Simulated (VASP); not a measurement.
# MoSe (F-43m) in VASP: single point with PBE

Aim: the single point of MoSe with PBE.

All numbers are computed with VASP 6.6.1; they aren't measurements. Logs are shortened: lines on timing, memory, paths and dates and some standing lists are left out, and cuts for length are marked.

**1. The cell of the first run**

It takes space group F-43m (No. 216, cubic). The conventional cell has a = 5.908 Å, b = 5.908 Å, c = 5.908 Å, α = 90.00°, β = 90.00°, γ = 90.00°. Mo (site symmetry -43m) has 4 Se at 2.56 Å within 3.4 Å. Se (site symmetry -43m) has 4 Mo at 2.56 Å within 3.4 Å.

**2. Single point, PBE**

File INCAR:

```
SYSTEM = MoSe
PREC = Accurate
ENCUT = 500
EDIFF = 1E-6
ISMEAR = -1
SIGMA = 0.0723
LREAL = .False.
LASPH = .True.
NELM = 120
ALGO = Normal
ISIF = 2
LWAVE = .False.
LCHARG = .False.
GGA = PE
NBANDS = 17
GGA_COMPAT = .False.
```

File KPOINTS:

```
regular mesh
0
Gamma
  10 10 10
  0 0 0
```

File POSCAR:

```
MoSe
1.0
    0.0000000000      2.9540010000      2.9540010000
    2.9540010000      0.0000000000      2.9540010000
    2.9540010000      2.9540010000      0.0000000000
Mo Se
1 1
Direct
    0.0000000000      0.0000000000      0.0000000000
    0.2500000000      0.2500000000      0.2500000000
```

Potentials or basis: VASP PAW PBE potentials, release 64 (Mo_sv, Se).

Launch:

```sh
$ cat potpaw_PBE.64/Mo_sv/POTCAR potpaw_PBE.64/Se/POTCAR > POTCAR
$ mpirun -np 1 vasp_std > vasp.out
```

OUTCAR:

```text
SYSTEM = MoSe
   PREC = Accurate
   ENCUT = 500
   EDIFF = 1E-6
   ISMEAR = -1
   LREAL = .False.
   LASPH = .True.
   NELM = 120
   ISIF = 2
   GGA = PE

 ion  position               nearest neighbor table
   1  0.000  0.000  0.000-   2 2.56   2 2.56   2 2.56   2 2.56
   2  0.250  0.250  0.250-   1 2.56   1 2.56   1 2.56   1 2.56

  LATTYP: Found a face centered cubic cell.
 ALAT       =     5.9080020000

  Lattice vectors:

 A1 = (   0.0000000000,   2.9540010000,   2.9540010000)
 A2 = (   2.9540010000,   0.0000000000,   2.9540010000)
 A3 = (   2.9540010000,   2.9540010000,   0.0000000000)

Analysis of symmetry for initial positions (statically):
=====================================================================
 Subroutine PRICEL returns:
 Original cell was already a primitive cell.

 Routine SETGRP: Setting up the symmetry group for a
 face centered cubic supercell.

 Subroutine GETGRP returns: Found 24 space group operations
 (whereof 24 operations were pure point group operations)
 out of a pool of 48 trial point group operations.

The static configuration has the point symmetry T_d .

Analysis of symmetry for dynamics (positions and initial velocities):
=====================================================================
 Subroutine PRICEL returns:
 Original cell was already a primitive cell.

 Routine SETGRP: Setting up the symmetry group for a
 face centered cubic supercell.

 Subroutine GETGRP returns: Found 24 space group operations
 (whereof 24 operations were pure point group operations)
 out of a pool of 48 trial point group operations.

The dynamic configuration has the point symmetry T_d .

 Subroutine INISYM returns: Found 24 space group operations
 (whereof 24 operations are pure point group operations),
 and found     1 'primitive' translations

----------------------------------------------------------------------------------------

                                     Primitive cell

  volume of cell :      51.5539

  direct lattice vectors                    reciprocal lattice vectors
     0.000000000  2.954001000  2.954001000    -0.169261960  0.169261960  0.169261960
     2.954001000  0.000000000  2.954001000     0.169261960 -0.169261960  0.169261960
     2.954001000  2.954001000  0.000000000     0.169261960  0.169261960 -0.169261960
[... 78 lines left out ...]
   ISPIN  =      1    spin polarized calculation?
   LNONCOLLINEAR =      F non collinear calculations
   LSORBIT =      F    spin-orbit coupling
   LASPH  =      T    aspherical Exc in radial PAW
   ENCUT  =  500.0 eV  36.75 Ry    6.06 a.u.   7.62  7.62  7.62*2*pi/ulx,y,z
   NELM   =    120;   NELMIN=  2; NELMDL= -5     # of ELM steps
   EDIFF  = 0.1E-05   stopping-criterion for ELM
   LREAL  =      F    real-space projection
   EDIFFG = 0.1E-04   stopping-criterion for IOM
   NSW    =      0    number of steps for IOM
   IBRION =     -1    ionic relax: 0-MD 1-quasi-New 2-CG
   NFREE  =      0    steps in history (QN), initial steepest desc. (CG)
   ISIF   =      2    stress and relaxation
   ISYM   =      2    0-nonsym 1-usesym 2-fastsym
   POTIM  = 0.5000    time-step for ionic-motion
   TEBEG  =    0.0;   TEEND  =   0.0 temperature during run
   PSTRESS=    0.0 pullay stress
   NELECT =      20.0000    total number of electrons
   NUPDOWN=      -1.0000    fix difference up-down
   EMIN   =  10.00;   EMAX   =-10.00  energy-range for DOS
   EFERMI =   0.00;   METHOD = LEGACY
   ISMEAR =    -1;   SIGMA  =   0.07  broadening in eV -4-tet -1-fermi 0-gaus
   EFERMI_NEDOS =   21; number of points for ismear=-14 and -15
   IALGO  =     38    algorithm
   IMIX   =      4    mixing-type and parameters
     AMIX     =   0.40;   BMIX     =  1.00
     AMIX_MAG =   1.60;   BMIX_MAG =  1.00
  volume/ion in A,a.u.               =      25.78       173.95
  Fermi-wavevector in a.u.,A,eV,Ry     =   1.193981  2.256297 19.396348  1.425591
  Thomas-Fermi vector in A             =   2.329982
   LORBIT       =      0    0 simple, 1 ext, 2 COOP (PROOUT), +10 PAW based schemes
   GGA     = PE    functional components
   LHFCALC =     F    Hartree Fock is set to
   AEXX    =    0.0000 exact exchange contribution
   IVDW    =     0    specifies the selected vdW correction
   LEPSILON=     F    determine dielectric tensor
   LRPA    =     F    only Hartree local field effects (RPA)
 non-spin polarized calculation
  energy-cutoff  :      500.00
  volume of cell :       51.55
 maximum number of plane-waves:      1363
   NGX = 15   NGY = 15   NGZ = 15

 number of electron      20.0000001 magnetization

 Free energy of the ion-electron system (eV)
  ---------------------------------------------------
  ext. energy  EPLUGINS =         0.00000000
  ---------------------------------------------------
  free energy    TOTEN  =       -13.26458068 eV

  energy without entropy =      -13.19990890  energy(sigma->0) =      -13.23224479

 E-fermi :   5.0332     XC(G=0):  -9.6842

 val. band max:        5.0263004220   @ k =   0.5000   0.1000   0.0000
 cond. band min:       5.0628812550   @ k =   0.5000   0.5000   0.0000
 fundamental gap:      0.0365808330
 Fermi energy:         5.0332279851

 k-point     1 :       0.0000    0.0000    0.0000
  band No.  band energies     occupation
      1     -55.8520      2.00000
      2     -29.9606      2.00000
      3     -29.9606      2.00000
      4     -29.9606      2.00000
      5      -9.1643      2.00000
      6       0.6668      2.00000
[... 457 lines left out ...]
      4     -29.9690      2.00000
      5      -8.6580      2.00000
      6      -0.2042      2.00000
[... 9 lines left out ...]
     16      13.4302      0.00000
     17      14.4045      0.00000

 [... further k-points ...]

------------------------ aborting loop because EDIFF is reached ----------------------------------------

  FORCE on cell =-STRESS in cart. coord.  units (eV):
  Direction    XX          YY          ZZ          XY          YZ          ZX
  --------------------------------------------------------------------------------------
  -------------------------------------------------------------------------------------
  Total       -3.3394739     -3.3394739     -3.3394739      0.0000000     -0.0000000     -0.0000000
  in kB     -103.7831211   -103.7831211   -103.7831211      0.0000000     -0.0000000     -0.0000000
  external PRESSURE =    -103.7831211 kB  Pullay stress =       0.0000000 kB

 VOLUME and BASIS-vectors are now :
 -----------------------------------------------------------------------------
  energy-cutoff  :      500.00
  volume of cell :       51.55
      direct lattice vectors                 reciprocal lattice vectors
     0.000000000  2.954001000  2.954001000    -0.169261960  0.169261960  0.169261960
     2.954001000  0.000000000  2.954001000     0.169261960 -0.169261960  0.169261960
     2.954001000  2.954001000  0.000000000     0.169261960  0.169261960 -0.169261960

 POSITION                                       TOTAL-FORCE (eV/Angst)
 -----------------------------------------------------------------------------------
      0.00000      0.00000      0.00000         0.000000     -0.000000      0.000000
      1.47700      1.47700      1.47700        -0.000000      0.000000     -0.000000
 -----------------------------------------------------------------------------------
    total drift:                                0.000000      0.000000      0.000000

  FREE ENERGIE OF THE ION-ELECTRON SYSTEM (eV)
  ---------------------------------------------------
  free  energy   TOTEN  =       -13.2645806777 eV

  energy  without entropy=      -13.1999089030  energy(sigma->0) =      -13.23224479
```

It took 21 s on 1 thread of Intel Xeon 8481C, shared host; peak memory 0.19 GiB.

What came out:

* Free energy: -13.2646 eV
* Pressure: -10.4 GPa
* Band gap on the k mesh: zero (bands 10 and 11 overlap by 0.22 eV)

Caveat: the cell stands under tension.

The gap in the log of VASP goes by the Fermi energy; the results here count the filled bands.